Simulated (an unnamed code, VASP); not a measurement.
**Re in VASP and in the unnamed code**

Contents of INCAR:

```
PREC = Accurate
ENCUT = 560
EDIFF = 1E-6
ISMEAR = 0
SIGMA = 0.15
LREAL = F
LASPH = T
NELM = 120
ALGO = Normal
ISIF = 2
LWAVE = F
LCHARG = T
GGA = PE
LELF = T
LVHAR = T
NBANDS = 22
GGA_COMPAT = F
```

KPOINTS

```
regular mesh
0
Gamma
  18 18 10
```

File POSCAR:

```
Re
1.0
    2.7748241524      0.0000000000      0.0000000000
   -1.3874120762      2.4030682070      0.0000000000
    0.0000000000      0.0000000000      4.4842238099
Re
2
Direct
    0.3418640941      0.6837281882      0.1958100197
    0.6581359059      0.3162718118      0.8041899803
```

Input for the unnamed code:

```yaml
crystal:
  lattice:
    - [2.7748241524, 0.0, 0.0]
    - [-1.3874120762, 2.403068207, 0.0]
    - [0.0, 0.0, 4.4842238099]
  atoms:
    - { symbol: Re, position: [0.3418640941, 0.6837281882, 0.1958100197] }
    - { symbol: Re, position: [0.6581359059, 0.3162718118, 0.8041899803] }
basis:
  ecutwfc: 420
kpoints:
  mp_grid: { grid: [18, 18, 10] }
hamiltonian:
  xc: pbe
scf:
  occupations: { method: gaussian, width: 0.15 }
output:
  forces: true
  stress: true
  eigenvalues: true
```

Change from the starting cell: mode 4 frozen in at -0.243 Å and mode 6 at +0.041 Å (largest displacements).

Alike in both runs: task single point; functional PBE; k mesh 18 × 18 × 10; occupations gaussian, width 0.15 eV; no spin polarisation.

```csv
,VASP,unnamed code
version,VASP 6.6.1,unnamed code
potentials or method,"VASP PAW PBE potentials, release 64 (Re_sv_GW)","scalar-relativistic, plane waves, PAW"
plane-wave cutoff (eV),560,420
valence electrons in the cell,30,30
```

VASP gave:

```
gap on the k mesh at the Fermi level (eV) : none
rms of the force components (eV/Å)        : 4.810
```

Problem. Which values does the unnamed code return?

Solution. gap on the k mesh at the Fermi level (eV): none; rms of the force components (eV/Å): 4.778.

Atom by atom the forces differ by 0.032 eV/Å (rms over components). A gap of «none» marks a metal or a gap that the smearing closes.

Spin-orbit coupling is off throughout.

How long it took:

- unnamed code: 22 s of wall time on 1 thread of an Arm Neoverse V1, started by `dft run input.yaml --threads 1 --pin off --max-ram 2048MiB --backend cpu --events-out ev --progress --plain --runs-dir out`.

Each run was timed once on a host shared with other jobs, which can slow it. A run may also have computed things that aren't shown. The unnamed code was a development build. These times show the scale of the cost.
